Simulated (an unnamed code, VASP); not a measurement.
## Two plane-wave programs on Co

The input POSCAR:

```
Co
1.0
    0.0000000000      2.4634331982      2.4634331982
    2.4634331982      0.0000000000      2.4634331982
    2.4634331982      2.4634331982      0.0000000000
Co
2
Direct
    0.1250000000      0.1250000000      0.1250000000
    0.8750000000      0.8750000000      0.8750000000
```

INCAR.step1

```
SYSTEM = Co
  ALGO = Normal
  EDIFF = 1E-4
  ENCUT = 600
  GGA = PE
  ISMEAR = -1
  LASPH = .True.
  LCHARG = .False.
  LREAL = .False.
  LWAVE = .True.
  NELM = 60
  PREC = Accurate
  SIGMA = 0.1
```

The input INCAR.step2:

```
SYSTEM = Co
  ALGO = Normal
  EDIFF = 1E-6
  EDIFFG = -0.01
  ENCUT = 600
  IBRION = 2
  ISIF = 3
  ISMEAR = -1
  ISTART = 1
  LASPH = .True.
  LCHARG = .False.
  LMIXTAU = .True.
  LREAL = .False.
  LWAVE = .False.
  METAGGA = R2SCAN
  NELM = 60
  NSW = 80
  PREC = Accurate
  SIGMA = 0.1
```

Contents of KPOINTS:

```
k-points
0
Gamma
  11 11 11
  0 0 0
```

Input for the unnamed code:

```yaml
crystal:
  lattice:
    - [0.0, 2.4634331982, 2.4634331982]
    - [2.4634331982, 0.0, 2.4634331982]
    - [2.4634331982, 2.4634331982, 0.0]
  atoms:
    - { symbol: Co, position: [0.125, 0.125, 0.125] }
    - { symbol: Co, position: [0.875, 0.875, 0.875] }
hamiltonian:
  xc: r2scan
  pseudopotentials:
    kind: paw
    paw:
      Co: "pseudopotentials/Co.paw"
basis:
  ecutwfc: 500
  fft_grid_basis: typed
kpoints:
  mp_grid: { grid: [11, 11, 11], shift: [0, 0, 0] }
magnetization:
  spin_polarized: false
scf:
  occupations: { method: fermi_dirac, width: 0.1 }
relax:
  max_steps: 60
  f_tol: 0.01
  cell: {}
output:
  write_density: true
  write_potential: true
  elf: true
  volumetric_format: npy
```

Alike in both runs: task relaxation of cell and atoms; functional r2SCAN; k mesh 11 × 11 × 11; occupations fermi-dirac, width 0.1 eV; no spin polarisation.

```csv
,VASP,unnamed code
version,VASP 6.6.1,unnamed code
potentials or method,"VASP PAW PBE potentials, release 64 (Co)","plane waves (500 eV) with PAW, scalar-relativistic"
plane-wave cutoff (eV),600,500
valence electrons in the cell,18,34
```

The unnamed code gave:

```
relaxed volume (Å³/atom)                                                      : 14.29
relaxed length of the cell vector where the two differ most in proportion (Å) : 3.432
```

Question: What did VASP give for the same quantities?

Answer: Relaxed volume (Å³/atom): 14.24; relaxed length of the cell vector where the two differ most in proportion (Å): 3.427.

VASP's potentials were made for PBE, not for r2SCAN. VASP's potentials hold 18 valence electrons a cell and the unnamed code's 34, so a difference there can come from the potentials and not from the codes.

Cost of the runs:

|  | unnamed code | VASP |
| --- | --- | --- |
| wall time | 37 s | not given |
| run on | 1 thread | 1 core |
| processor | Intel Xeon Platinum 8259CL (Skylake/Cascade Lake) | AMD EPYC 9R45 (Zen 5) |
| launch command | `dft run input.yaml --threads 1 --pin off --max-ram 3584MiB --backend cpu --events-out ev --progress --plain --runs-dir out` | `mpirun -np 1 vasp_std > vasp.out` |

Each time is that of a single run on a host shared with other jobs, which can slow it. The unnamed code's time covers its whole relaxation, of 5 steps. The unnamed code was a development build.
